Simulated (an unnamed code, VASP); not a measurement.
Two plane-wave programs on Si2W

Contents of INCAR:

```
ALGO = Normal
EDIFF = 1E-6
EDIFFG = -0.01
ENCUT = 600
GGA = PS
IBRION = 2
ISIF = 3
ISMEAR = 0
LASPH = T
LCHARG = F
LREAL = F
LWAVE = F
NELM = 100
NSW = 80
PREC = Accurate
SIGMA = 0.05
```

KPOINTS

```
k-points
0
Gamma
  14 14 14
```

File POSCAR:

```
Si2W
1.0
   -1.6113355874      1.6113355874      3.9530897972
    1.6113355874     -1.6113355874      3.9530897972
    1.6113355874      1.6113355874     -3.9530897972
Si W
2 1
Direct
    0.3330000000      0.3330000000      0.0000000000
    0.6670000000      0.6670000000      0.0000000000
    0.0000000000      0.0000000000      0.0000000000
```

Input for the unnamed code:

```yaml
crystal:
  lattice:
    - [-1.6113355874, 1.6113355874, 3.9530897972]
    - [1.6113355874, -1.6113355874, 3.9530897972]
    - [1.6113355874, 1.6113355874, -3.9530897972]
  atoms:
    - { symbol: Si, position: [0.333, 0.333, 0.0] }
    - { symbol: Si, position: [0.667, 0.667, 0.0] }
    - { symbol: W, position: [0.0, 0.0, 0.0] }
basis:
  ecutwfc: 420
  ecutrho_ratio: 4
kpoints:
  mp_grid: { grid: [14, 14, 14] }
hamiltonian:
  xc: pbesol
scf:
  occupations: { method: gaussian, width: 0.05 }
output:
  forces: true
  stress: true
  eigenvalues: true
relax:
  f_tol: 0.01
  max_steps: 60
  cell: { stress_tol: 0.04 }
```

Alike in both runs: task relaxation of cell and atoms; functional PBEsol; k mesh 14 × 14 × 14; occupations gaussian, width 0.05 eV; no spin polarisation.

|  | VASP | unnamed code |
| --- | --- | --- |
| version | VASP 6.6.1 | unnamed code |
| potentials or method | VASP PAW PBE potentials, release 64 (Si, W_sv) | scalar-relativistic, plane waves, PAW |
| plane-wave cutoff (eV) | 600 | 420 |
| valence electrons in the cell | 22 | 22 |

|  | VASP | unnamed code | unnamed code less VASP |
| --- | --- | --- | --- |
| gap on the k mesh at the Fermi level, each at its own relaxed structure (eV) | none | none | - |
| relaxed volume (Å³/atom) | 13.39 | 13.36 | -0.025 |
| relaxed length of the cell vector where the two differ most in proportion (Å) | 4.518 | 4.516 | -0.0022 |

VASP's potentials were made for PBE, not for PBEsol. A gap of «none» marks a metal or a gap that the smearing closes.

Neither program's run includes spin-orbit coupling.

Cost of the runs:

- unnamed code: 20 s of wall time on 8 threads of an Intel Xeon at 2.5 GHz (Skylake/Cascade Lake), started by `dft run input.yaml --threads 8 --pin off --max-ram 15360MiB --backend cpu --events-out ev --progress --plain --runs-dir out`.

Each run was timed once on a shared host, so it is rough. The unnamed code's time covers its whole relaxation, of 5 steps. The unnamed code was a development build. These times show the scale of the cost.
